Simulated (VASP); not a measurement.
# Co (P6_3/mmc) in VASP: notebook

Runs on Co. Level: PBE. Tasks: single point.

Program: VASP 6.6.1. These are calculated values, not measurements. Logs are shortened: lines on timing, memory, paths and dates and some standing lists are left out, and cuts for length are marked.

### Step 1. The cell of the first run

Symmetry: P6_3/mmc, No. 194, hexagonal system. The conventional cell has a = 2.458 Å, b = 2.458 Å, c = 3.961 Å, α = 90.00°, β = 90.00°, γ = 120.00°. Within 3.2 Å of Co (site symmetry -6m2) lie 12 Co at 2.44 to 2.46 Å.

### Step 2. Single point, PBE

The input, INCAR:

```
  PREC = Accurate
  ENCUT = 600
  EDIFF = 1E-6
  ISMEAR = -1
  SIGMA = 0.3
  LREAL = False
  LASPH = True
  NELM = 120
  ALGO = Normal
  ISIF = 2
  LWAVE = False
  LCHARG = False
  GGA = PE
  NBANDS = 16
  GGA_COMPAT = False
```

The input, KPOINTS:

```
regular mesh
0
Gamma
  15 15 8
```

The input, POSCAR:

```
Co
1.0
    2.4583936733      0.0000000000      0.0000000000
   -1.2291968366      2.1290313736      0.0000000000
    0.0000000000      0.0000000000      3.9606917934
Co
2
Direct
    0.3333333333      0.6666666667      0.2500000000
    0.6666666667      0.3333333333      0.7500000000
```

Potentials or basis: VASP PAW PBE potentials, release 64 (Co).

Run with:

```sh
> cat potpaw_PBE.64/Co/POTCAR > POTCAR
> mpirun -np 1 vasp_std > vasp.out
```

OUTCAR:

```text
PREC = Accurate
   ENCUT = 600
   EDIFF = 1E-6
   ISMEAR = -1
   LREAL = False
   LASPH = True
   NELM = 120
   ISIF = 2
   GGA = PE

 ion  position               nearest neighbor table
   1  0.333  0.667  0.250-   2 2.44   2 2.44   2 2.44   2 2.44   2 2.44   2 2.44
   2  0.667  0.333  0.750-   1 2.44   1 2.44   1 2.44   1 2.44   1 2.44   1 2.44

  LATTYP: Found a hexagonal cell.
 ALAT       =     2.4583936733
 C/A-ratio  =     1.6110893208

  Lattice vectors:

 A1 = (   2.4583936733,   0.0000000000,   0.0000000000)
 A2 = (  -1.2291968366,   2.1290313736,   0.0000000000)
 A3 = (   0.0000000000,   0.0000000000,   3.9606917934)

Analysis of symmetry for initial positions (statically):
=====================================================================
 Subroutine PRICEL returns:
 Original cell was already a primitive cell.

 Routine SETGRP: Setting up the symmetry group for a
 hexagonal supercell.

 Subroutine GETGRP returns: Found 24 space group operations
 (whereof 12 operations were pure point group operations)
 out of a pool of 24 trial point group operations.

The static configuration has the point symmetry D_3d.
 The point group associated with its full space group is D_6h.

Analysis of symmetry for dynamics (positions and initial velocities):
=====================================================================
 Subroutine PRICEL returns:
 Original cell was already a primitive cell.

 Routine SETGRP: Setting up the symmetry group for a
 hexagonal supercell.

 Subroutine GETGRP returns: Found 24 space group operations
 (whereof 12 operations were pure point group operations)
 out of a pool of 24 trial point group operations.

The dynamic configuration has the point symmetry D_3d.
 The point group associated with its full space group is D_6h.

 Subroutine INISYM returns: Found 24 space group operations
 (whereof 12 operations are pure point group operations),
 and found     1 'primitive' translations

----------------------------------------------------------------------------------------

                                     Primitive cell

  volume of cell :      20.7302

  direct lattice vectors                    reciprocal lattice vectors
     2.458393673  0.000000000  0.000000000     0.406769677  0.234848582  0.000000000
[... 77 lines left out ...]
   PREC   = accura    normal or accurate (medium, high low for compatibility)
   ISTART =      0    job   : 0-new  1-cont  2-samecut
   ICHARG =      2    charge: 1-file 2-atom 10-const
   ISPIN  =      1    spin polarized calculation?
   LNONCOLLINEAR =      F non collinear calculations
   LSORBIT =      F    spin-orbit coupling
   LASPH  =      T    aspherical Exc in radial PAW
   ENCUT  =  600.0 eV  44.10 Ry    6.64 a.u.   4.91  4.91  7.91*2*pi/ulx,y,z
   NELM   =    120;   NELMIN=  2; NELMDL= -5     # of ELM steps
   EDIFF  = 0.1E-05   stopping-criterion for ELM
   LREAL  =      F    real-space projection
   EDIFFG = 0.1E-04   stopping-criterion for IOM
   NSW    =      0    number of steps for IOM
   IBRION =     -1    ionic relax: 0-MD 1-quasi-New 2-CG
   NFREE  =      0    steps in history (QN), initial steepest desc. (CG)
   ISIF   =      2    stress and relaxation
   ISYM   =      2    0-nonsym 1-usesym 2-fastsym
   POTIM  = 0.5000    time-step for ionic-motion
   TEBEG  =    0.0;   TEEND  =   0.0 temperature during run
   PSTRESS=    0.0 pullay stress
   NELECT =      18.0000    total number of electrons
   NUPDOWN=      -1.0000    fix difference up-down
   EMIN   =  10.00;   EMAX   =-10.00  energy-range for DOS
   EFERMI =   0.00;   METHOD = LEGACY
   ISMEAR =    -1;   SIGMA  =   0.30  broadening in eV -4-tet -1-fermi 0-gaus
   EFERMI_NEDOS =   21; number of points for ismear=-14 and -15
   IALGO  =     38    algorithm
   IMIX   =      4    mixing-type and parameters
     AMIX     =   0.40;   BMIX     =  1.00
     AMIX_MAG =   1.60;   BMIX_MAG =  1.00
  volume/ion in A,a.u.               =      10.37        69.95
  Fermi-wavevector in a.u.,A,eV,Ry     =   1.561819  2.951411 33.188418  2.439280
  Thomas-Fermi vector in A             =   2.664829
   LORBIT       =      0    0 simple, 1 ext, 2 COOP (PROOUT), +10 PAW based schemes
   GGA     = PE    functional components
   LHFCALC =     F    Hartree Fock is set to
   AEXX    =    0.0000 exact exchange contribution
   IVDW    =     0    specifies the selected vdW correction
   LEPSILON=     F    determine dielectric tensor
   LRPA    =     F    only Hartree local field effects (RPA)
 non-spin polarized calculation
  energy-cutoff  :      600.00
  volume of cell :       20.73
 maximum number of plane-waves:       708
 NGX is ok and might be reduce to    20
   NGX =  9   NGY =  9   NGZ = 15

 number of electron      18.0000001 magnetization

 Free energy of the ion-electron system (eV)
  ---------------------------------------------------
  ext. energy  EPLUGINS =         0.00000000
  ---------------------------------------------------
  free energy    TOTEN  =       -14.32022226 eV

  energy without entropy =      -13.14828540  energy(sigma->0) =      -13.73425383

 E-fermi :  10.8601     XC(G=0): -13.6906

 val. band max:       10.8574385957   @ k =   0.2000   0.2000   0.3750
 cond. band min:      10.8619939628   @ k =   0.2000  -0.0000   0.3750
 fundamental gap:      0.0045553671
 Fermi energy:        10.8600982686

 k-point     1 :       0.0000    0.0000    0.0000
  band No.  band energies     occupation
      1       1.7327      2.00000
      2       6.0133      2.00000
      3       8.9989      1.99596
      4       9.0102      1.99581
      5       9.0102      1.99581
      6       9.3761      1.98589
[... 433 lines left out ...]
      3       7.0354      1.99999
      4       7.9719      1.99987
      5       8.6424      1.99877
      6       8.8767      1.99731
[... 8 lines left out ...]
     15      22.8675      0.00000
     16      24.8415      0.00000

 [... further k-points ...]
[... 5 lines left out ...]
  --------------------------------------------------------------------------------------
  -------------------------------------------------------------------------------------
  Total        0.5251856      0.5251856      0.5459091      0.0000000      0.0000000      0.0000000
  in kB       40.5899776     40.5899776     42.1916367      0.0000000      0.0000000      0.0000000
  external PRESSURE =      41.1238640 kB  Pullay stress =       0.0000000 kB

 VOLUME and BASIS-vectors are now :
 -----------------------------------------------------------------------------
  energy-cutoff  :      600.00
  volume of cell :       20.73
      direct lattice vectors                 reciprocal lattice vectors
     2.458393673  0.000000000  0.000000000     0.406769677  0.234848582  0.000000000
    -1.229196837  2.129031374  0.000000000     0.000000000  0.469697165  0.000000000
     0.000000000  0.000000000  3.960691793     0.000000000  0.000000000  0.252481145

 POSITION                                       TOTAL-FORCE (eV/Angst)
 -----------------------------------------------------------------------------------
     -0.00000      1.41935      0.99017         0.000000      0.000000      0.000000
      1.22920      0.70968      2.97052         0.000000     -0.000000      0.000000
 -----------------------------------------------------------------------------------
    total drift:                               -0.000000     -0.000000     -0.000000

  FREE ENERGIE OF THE ION-ELECTRON SYSTEM (eV)
  ---------------------------------------------------
  free  energy   TOTEN  =       -14.3202222600 eV

  energy  without entropy=      -13.1482854008  energy(sigma->0) =      -13.73425383
```

OSZICAR:

```text
N       E                     dE             d eps       ncg     rms          rms(c)
DAV:   1     0.810473506452E+02    0.81047E+02   -0.93058E+03  4464   0.172E+03
DAV:   2    -0.142952785447E+02   -0.95343E+02   -0.87599E+02  4328   0.253E+02
DAV:   3    -0.167773055894E+02   -0.24820E+01   -0.24190E+01  5344   0.560E+01
DAV:   4    -0.168154332460E+02   -0.38128E-01   -0.38117E-01  6000   0.535E+00
DAV:   5    -0.168158546849E+02   -0.42144E-03   -0.42143E-03  5456   0.532E-01    0.150E+01
DAV:   6    -0.147556447459E+02    0.20602E+01   -0.10990E+01  4624   0.707E+01    0.530E+00
DAV:   7    -0.143620373878E+02    0.39361E+00   -0.15764E+00  4984   0.252E+01    0.213E+00
DAV:   8    -0.143253830972E+02    0.36654E-01   -0.19070E-02  6992   0.251E+00    0.663E-01
DAV:   9    -0.143202017806E+02    0.51813E-02   -0.12104E-03  6408   0.406E-01    0.691E-02
DAV:  10    -0.143202216158E+02   -0.19835E-04   -0.67343E-05  5120   0.104E-01    0.334E-02
DAV:  11    -0.143202222600E+02   -0.64423E-06   -0.18776E-06  4552   0.258E-02
   1 F= -.14320222E+02 E0= -.13734254E+02  d E =-.117194E+01
```

Run time: 33 s. Hardware: 1 thread of AMD EPYC 9R45 (Zen 5), shared host; peak memory 0.14 GiB.

Results:

```yaml
Free_energy: -14.3202 eV
Pressure: 4.1 GPa
Band_gap_on_the_k_mesh: zero (band 9 reaches 11.27 eV, above the bottom of band 10 at 9.71 eV)
```

Levels at points of the mesh, in eV from the Fermi level:
| k point | band 5 | band 6 | band 7 | band 8 | band 9 | band 10 | band 11 | band 12 | band 13 | band 14 |
| --- | --- | --- | --- | --- | --- | --- | --- | --- | --- | --- |
| (0.00, 0.00, 0.00) | -1.85 | -1.48 | -1.48 | -1.10 | -1.10 | -0.03 | 0.14 | 0.14 | 7.33 | 22.24 |
| (0.00, 0.00, 0.50) | -1.93 | -1.93 | -1.93 | -1.93 | -0.20 | -0.20 | -0.20 | -0.20 | 15.88 | 15.88 |

Caveat: the run has no spin polarisation.

(Part 1 of 2 ends here.)
